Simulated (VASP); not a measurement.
# TeRh (P6_3/mmc) in VASP: further runs

The runs below take TeRh through single point, relaxation of cell and atoms, with LDA.

Everything below comes from runs of VASP 6.6.1. Logs are shortened: lines on timing, memory, paths and dates and some standing lists are left out, and cuts for length are marked.

## Step 1: The cell of the first run

It takes space group P6_3/mmc (No. 194, hexagonal). The conventional cell has a = 3.982 Å, b = 3.982 Å, c = 5.563 Å, α = 90.00°, β = 90.00°, γ = 120.00°. Te (site symmetry -6m2) has 6 Rh at 2.69 Å and 6 Te at 3.61 Å within 3.7 Å. Rh (site symmetry -3m) has 6 Te at 2.69 Å and 2 Rh at 2.78 Å within 3.5 Å.

## Step 2: Single point, LDA

INCAR

```
  PREC = Accurate
  ENCUT = 520
  EDIFF = 1E-7
  ISMEAR = 0
  SIGMA = 0.1
  LREAL = False
  LASPH = True
  NELM = 100
  ALGO = Normal
  ISIF = 2
  LWAVE = False
  LCHARG = False
  NBANDS = 29
```

KPOINTS

```
regular mesh
0
Gamma
  12 12 8
```

POSCAR

```
TeRh
1.0
    3.9816444861      0.0000000000      0.0000000000
   -1.9908222430      3.4482052738      0.0000000000
    0.0000000000      0.0000000000      5.5634472309
Te Rh
2 2
Direct
    0.3333333333      0.6666666667      0.2500000000
    0.6666666667      0.3333333333      0.7500000000
    0.0000000000      0.0000000000      0.0000000000
    0.0000000000      0.0000000000      0.5000000000
```

Potentials or basis: VASP PAW LDA potentials, release 64 (Te, Rh_pv).

Run with:

```
cat potpaw_LDA.64/Te/POTCAR potpaw_LDA.64/Rh_pv/POTCAR > POTCAR
mpirun -np 1 vasp_std > vasp.out
```

OUTCAR:

```text
PREC = Accurate
   ENCUT = 520
   EDIFF = 1E-7
   ISMEAR = 0
   LREAL = False
   LASPH = True
   NELM = 100
   ISIF = 2

 ion  position               nearest neighbor table
   1  0.333  0.667  0.250-   3 2.69   4 2.69   3 2.69   4 2.69   3 2.69   4 2.69   2 3.61   2 3.61
                             2 3.61   2 3.61   2 3.61   2 3.61
   2  0.667  0.333  0.750-   3 2.69   4 2.69   3 2.69   4 2.69   3 2.69   4 2.69   1 3.61   1 3.61
                             1 3.61   1 3.61   1 3.61   1 3.61
   3  0.000  0.000  0.000-   1 2.69   2 2.69   1 2.69   2 2.69   2 2.69   1 2.69   4 2.78   4 2.78

   4  0.000  0.000  0.500-   1 2.69   2 2.69   1 2.69   2 2.69   2 2.69   1 2.69   3 2.78   3 2.78

  LATTYP: Found a hexagonal cell.
 ALAT       =     3.9816444861
 C/A-ratio  =     1.3972737271

  Lattice vectors:

 A1 = (   3.9816444861,   0.0000000000,   0.0000000000)
 A2 = (  -1.9908222430,   3.4482052738,   0.0000000000)
 A3 = (   0.0000000000,   0.0000000000,   5.5634472309)

Analysis of symmetry for initial positions (statically):
=====================================================================
 Subroutine PRICEL returns:
 Original cell was already a primitive cell.

 Routine SETGRP: Setting up the symmetry group for a
 hexagonal supercell.

 Subroutine GETGRP returns: Found 24 space group operations
 (whereof 12 operations were pure point group operations)
 out of a pool of 24 trial point group operations.

The static configuration has the point symmetry D_3d.
 The point group associated with its full space group is D_6h.

Analysis of symmetry for dynamics (positions and initial velocities):
=====================================================================
 Subroutine PRICEL returns:
 Original cell was already a primitive cell.

 Routine SETGRP: Setting up the symmetry group for a
 hexagonal supercell.

 Subroutine GETGRP returns: Found 24 space group operations
 (whereof 12 operations were pure point group operations)
 out of a pool of 24 trial point group operations.

The dynamic configuration has the point symmetry D_3d.
 The point group associated with its full space group is D_6h.

 Subroutine INISYM returns: Found 24 space group operations
 (whereof 12 operations are pure point group operations),
 and found     1 'primitive' translations

----------------------------------------------------------------------------------------

                                     Primitive cell

  volume of cell :      76.3835

  direct lattice vectors                    reciprocal lattice vectors
     3.981644486  0.000000000  0.000000000     0.251152508  0.145002968  0.000000000
    -1.990822243  3.448205274  0.000000000     0.000000000  0.290005937  0.000000000
     0.000000000  0.000000000  5.563447231     0.000000000  0.000000000  0.179744672

  length of vectors
     3.981644486  3.981644486  5.563447231     0.290005937  0.290005937  0.179744672

  position of ions in fractional coordinates (direct lattice)
     0.333333333  0.666666667  0.250000000
     0.666666667  0.333333333  0.750000000
     0.000000000  0.000000000  0.000000000
     0.000000000  0.000000000  0.500000000

  ion indices of the primitive-cell ions
   primitive index   ion index
                 1           1
                 2           2
                 3           3
                 4           4

----------------------------------------------------------------------------------------

 KPOINTS: regular mesh

Automatic generation of k-mesh.
 Grid dimensions read from file:
 generate k-points for:   12   12    8

 Generating k-lattice:

  Cartesian coordinates                     Fractional coordinates (reciprocal lattice)
     0.020929376  0.012083581  0.000000000     0.083333333  0.000000000  0.000000000
     0.000000000  0.024167161  0.000000000     0.000000000  0.083333333  0.000000000
     0.000000000  0.000000000  0.022468084     0.000000000  0.000000000  0.125000000

  Length of vectors
     0.024167161  0.024167161  0.022468084

  Shift w.r.t. Gamma in fractional coordinates (k-lattice)
     0.000000000  0.000000000  0.000000000

 Subroutine IBZKPT returns following result:
 ===========================================

 Found     95 irreducible k-points:

 Following reciprocal coordinates:
            Coordinates               Weight
  0.000000  0.000000  0.000000      1.000000
  0.083333  0.000000  0.000000      6.000000
  0.166667 -0.000000  0.000000      6.000000
  0.250000  0.000000  0.000000      6.000000
  0.333333  0.000000  0.000000      6.000000
  0.416667  0.000000  0.000000      6.000000
[... 16 lines left out ...]
  0.250000  0.000000  0.125000     12.000000
  0.333333  0.000000  0.125000     12.000000
 [... further k-points ...]
   k-points           NKPTS =     95   k-points in BZ     NKDIM =     95   number of bands    NBANDS=     29
   number of dos      NEDOS =    301   number of ions     NIONS =      4
   total plane-waves  NPLWV =  37800
   dimension x,y,z NGX =    30 NGY =   30 NGZ =   42
   dimension x,y,z NGXF=    60 NGYF=   60 NGZF=   84
   ions per type =               2   2
   NGX,Y,Z   is equivalent  to a cutoff of  12.53, 12.53, 12.55 a.u.
   NGXF,Y,Z  is equivalent  to a cutoff of  25.05, 25.05, 25.10 a.u.
 SYSTEM =  unknown system
   PREC   = accura    normal or accurate (medium, high low for compatibility)
   ISTART =      0    job   : 0-new  1-cont  2-samecut
   ICHARG =      2    charge: 1-file 2-atom 10-const
   ISPIN  =      1    spin polarized calculation?
   LNONCOLLINEAR =      F non collinear calculations
   LSORBIT =      F    spin-orbit coupling
   LASPH  =      T    aspherical Exc in radial PAW
   ENCUT  =  520.0 eV  38.22 Ry    6.18 a.u.   7.40  7.40 10.34*2*pi/ulx,y,z
   NELM   =    100;   NELMIN=  2; NELMDL= -5     # of ELM steps
   EDIFF  = 0.1E-06   stopping-criterion for ELM
   LREAL  =      F    real-space projection
   EDIFFG = 0.1E-05   stopping-criterion for IOM
   NSW    =      0    number of steps for IOM
   IBRION =     -1    ionic relax: 0-MD 1-quasi-New 2-CG
   NFREE  =      0    steps in history (QN), initial steepest desc. (CG)
   ISIF   =      2    stress and relaxation
   ISYM   =      2    0-nonsym 1-usesym 2-fastsym
   POTIM  = 0.5000    time-step for ionic-motion
   TEBEG  =    0.0;   TEEND  =   0.0 temperature during run
   PSTRESS=    0.0 pullay stress
   NELECT =      42.0000    total number of electrons
   NUPDOWN=      -1.0000    fix difference up-down
   EMIN   =  10.00;   EMAX   =-10.00  energy-range for DOS
   EFERMI =   0.00;   METHOD = LEGACY
   ISMEAR =     0;   SIGMA  =   0.10  broadening in eV -4-tet -1-fermi 0-gaus
   EFERMI_NEDOS =   21; number of points for ismear=-14 and -15
   IALGO  =     38    algorithm
   IMIX   =      4    mixing-type and parameters
     AMIX     =   0.40;   BMIX     =  1.00
     AMIX_MAG =   1.60;   BMIX_MAG =  1.00
  volume/ion in A,a.u.               =      19.10       128.87
  Fermi-wavevector in a.u.,A,eV,Ry     =   1.341193  2.534488 24.474156  1.798800
  Thomas-Fermi vector in A             =   2.469446
   LORBIT       =      0    0 simple, 1 ext, 2 COOP (PROOUT), +10 PAW based schemes
   GGA     = CA    functional components
   LHFCALC =     F    Hartree Fock is set to
   AEXX    =    0.0000 exact exchange contribution
   IVDW    =     0    specifies the selected vdW correction
   LEPSILON=     F    determine dielectric tensor
   LRPA    =     F    only Hartree local field effects (RPA)
 non-spin polarized calculation
 Gauss-broadening in eV      SIGMA  =   0.10
  energy-cutoff  :      520.00
  volume of cell :       76.38
 maximum number of plane-waves:      2091
 NGX is ok and might be reduce to    30

 number of electron      42.0000006 magnetization

 Free energy of the ion-electron system (eV)
  ---------------------------------------------------
  ext. energy  EPLUGINS =         0.00000000
  ---------------------------------------------------
  free energy    TOTEN  =       -26.33359089 eV

  energy without entropy =      -26.31977551  energy(sigma->0) =      -26.32668320

 E-fermi :  10.8042     XC(G=0): -12.0219

 val. band max:       10.7988436864   @ k =   0.3333   0.0833   0.0000
 cond. band min:      10.8082951877   @ k =   0.3333   0.0000   0.3750
 fundamental gap:      0.0094515013
 Fermi energy:        10.8042497621

 k-point     1 :       0.0000    0.0000    0.0000
  band No.  band energies     occupation
      1     -35.5447      2.00000
      2     -35.3398      2.00000
      3     -35.3398      2.00000
      4     -35.3087      2.00000
      5     -35.3087      2.00000
      6     -35.2467      2.00000
[... 21 lines left out ...]
     28      16.1628      0.00000
     29      19.6389      0.00000

 k-point     2 :       0.0833    0.0000    0.0000
  band No.  band energies     occupation
      1     -35.5446      2.00000
      2     -35.3405      2.00000
      3     -35.3400      2.00000
      4     -35.3092      2.00000
      5     -35.3088      2.00000
      6     -35.2467      2.00000
[... 21 lines left out ...]
     28      16.6088      0.00000
     29      18.7748      0.00000

 k-point     3 :       0.1667   -0.0000    0.0000
  band No.  band energies     occupation
      1     -35.5441      2.00000
      2     -35.3424      2.00000
      3     -35.3405      2.00000
      4     -35.3106      2.00000
      5     -35.3090      2.00000
      6     -35.2464      2.00000
[... 21 lines left out ...]
     28      17.5383      0.00000
     29      17.5924      0.00000

 k-point     4 :       0.2500    0.0000    0.0000
  band No.  band energies     occupation
      1     -35.5434      2.00000
      2     -35.3450      2.00000
      3     -35.3412      2.00000
      4     -35.3125      2.00000
      5     -35.3093      2.00000
      6     -35.2462      2.00000
[... 597 lines left out ...]
     28      17.6224      0.00000
     29      17.8814      0.00000

 k-point    23 :       0.2500    0.0000    0.1250
  band No.  band energies     occupation
      1     -35.5323      2.00000
      2     -35.3438      2.00000
      3     -35.3400      2.00000
      4     -35.3137      2.00000
      5     -35.3105      2.00000
      6     -35.2577      2.00000
[... 21 lines left out ...]
     28      17.4772      0.00000
     29      18.1213      0.00000

 k-point    24 :       0.3333    0.0000    0.1250
  band No.  band energies     occupation
      1     -35.5316      2.00000
      2     -35.3464      2.00000
      3     -35.3406      2.00000
      4     -35.3156      2.00000
      5     -35.3109      2.00000
      6     -35.2574      2.00000
[... 21 lines left out ...]
     28      17.5719      0.00000
     29      18.6055      0.00000

 [... further k-points ...]
[... 5 lines left out ...]
  --------------------------------------------------------------------------------------
  -------------------------------------------------------------------------------------
  Total        0.0609216      0.0609216      0.1110001      0.0000000     -0.0000000      0.0000000
  in kB        1.2778570      1.2778570      2.3282751      0.0000000     -0.0000000      0.0000000
  external PRESSURE =       1.6279964 kB  Pullay stress =       0.0000000 kB

 VOLUME and BASIS-vectors are now :
 -----------------------------------------------------------------------------
  energy-cutoff  :      520.00
  volume of cell :       76.38
      direct lattice vectors                 reciprocal lattice vectors
     3.981644486  0.000000000  0.000000000     0.251152508  0.145002968  0.000000000
    -1.990822243  3.448205274  0.000000000     0.000000000  0.290005937  0.000000000
     0.000000000  0.000000000  5.563447231     0.000000000  0.000000000  0.179744672

 POSITION                                       TOTAL-FORCE (eV/Angst)
 -----------------------------------------------------------------------------------
     -0.00000      2.29880      1.39086        -0.000000      0.000000      0.000000
      1.99082      1.14940      4.17259         0.000000     -0.000000      0.000000
      0.00000      0.00000      0.00000         0.000000      0.000000      0.000000
      0.00000      0.00000      2.78172         0.000000      0.000000      0.000000
 -----------------------------------------------------------------------------------
    total drift:                               -0.000000      0.000000      0.000000

  FREE ENERGIE OF THE ION-ELECTRON SYSTEM (eV)
  ---------------------------------------------------
  free  energy   TOTEN  =       -26.3335908854 eV

  energy  without entropy=      -26.3197755093  energy(sigma->0) =      -26.32668320
```

Run time: 1.8 min. Hardware: 1 thread of Intel Xeon 6975P-C (Granite Rapids), shared host; peak memory 0.29 GiB.

What came out:

| Quantity | Value |
| --- | --- |
| Free energy | -26.3336 eV |
| Pressure | 0.2 GPa |
| Band gap on the k mesh | zero (bands 21 and 22 overlap by 2.87 eV) |

Stress tensor (GPa, compression positive):
```
0.13 0.00 0.00
0.00 0.13 0.00
0.00 0.00 0.23
```

Caveat: spin-orbit coupling is left out, which moves the levels of the heavy elements.

## Step 3: Relaxation of cell and atoms, LDA

This run uses another cell than the first one, of 19.51 Å³/atom.

INCAR

```
  ALGO = Normal
  EDIFF = 1E-6
  EDIFFG = -0.005
  ENCUT = 600
  IBRION = 2
  ISIF = 3
  ISMEAR = 0
  LASPH = True
  LCHARG = False
  LREAL = False
  LWAVE = False
  NELM = 100
  NSW = 100
  PREC = Accurate
  SIGMA = 0.1
```

KPOINTS

```
k-points
0
Gamma
  12 12 8
```

POSCAR

```
TeRh
1.0
    3.9900000000      0.0000000000      0.0000000000
   -1.9950000000      3.4554413611      0.0000000000
    0.0000000000      0.0000000000      5.6600000000
Te Rh
2 2
Direct
    0.3333333333      0.6666666667      0.2500000000
    0.6666666667      0.3333333333      0.7500000000
    0.0000000000      0.0000000000      0.0000000000
    0.0000000000      0.0000000000      0.5000000000
```

Potentials or basis: VASP PAW LDA potentials, release 64 (Te, Rh_pv).

Run with:

```
cat potpaw_LDA.64/Te/POTCAR potpaw_LDA.64/Rh_pv/POTCAR > POTCAR
mpirun -np 1 vasp_std > vasp.out
```

Run time: 7.7 min. Hardware: 1 thread of Intel Xeon 6975P-C (Granite Rapids), shared host; peak memory 0.34 GiB.

The run converged. Its results:

- Free energy: -26.3344 eV
- Relaxed volume: 19.11 Å³/atom
- Relaxed cell: a = 3.981 Å, b = 3.981 Å, c = 5.568 Å, α = 90.00°, β = 90.00°, γ = 120.00°
- Space group after relaxing (to 0.1 Å): P6_3/mmc (No. 194)
- Energy gained by relaxing: 5.1 meV/atom
- Ionic steps: 10
- Pressure after relaxing: 0.0 GPa
- Band gap on the k mesh: zero (bands 21 and 22 overlap by 2.86 eV)

The path:
```tsv
step	energy change (eV)	largest force (eV/Å)	pressure (GPa)	volume (Å³)
1	0.0000	0.0000	-3.13	78.04
2	0.0266	0.0000	5.90	73.81
3	-0.0182	0.0000	0.22	76.35
4	-0.0182	0.0000	0.05	76.39
5	-0.0200	0.0000	-0.04	76.45
6	-0.0202	0.0000	-0.11	76.49
7	-0.0202	0.0000	-0.08	76.48
8	-0.0202	0.0000	-0.08	76.48
9	-0.0202	0.0000	0.11	76.37
10	-0.0202	0.0000	0.01	76.44
```

Final structure:
```
Te Rh
1.0
     3.98149    0.00000    0.00000
    -1.99074    3.44807    0.00000
     0.00000    0.00000    5.56813
Te Rh
2 2
Direct
  0.33333 0.66667 0.25000
  0.66667 0.33333 0.75000
  0.00000 0.00000 0.00000
  0.00000 0.00000 0.50000
```

Levels at points of the mesh, in eV from the Fermi level:
| k point | band 17 | band 18 | band 19 | band 20 | band 21 | band 22 | band 23 | band 24 | band 25 |
| --- | --- | --- | --- | --- | --- | --- | --- | --- | --- |
| (0.00, 0.00, 0.00) | -1.33 | -1.33 | -1.07 | -1.07 | 0.45 | 1.04 | 2.37 | 3.11 | 3.11 |
| (0.50, 0.00, 0.00) | -2.38 | -2.12 | -1.67 | -1.36 | -1.28 | -0.36 | 2.08 | 3.34 | 4.15 |
| (0.00, 0.00, 0.50) | -2.62 | -2.62 | -1.42 | -1.42 | 1.72 | 1.72 | 1.72 | 1.72 | 4.94 |
| (0.50, 0.00, 0.50) | -2.09 | -2.09 | -1.95 | -1.95 | 0.23 | 0.23 | 1.52 | 1.52 | 3.68 |

Caveat: spin-orbit coupling is left out, which moves the levels of the heavy elements. Zero-point motion and thermal expansion aren't in these numbers.
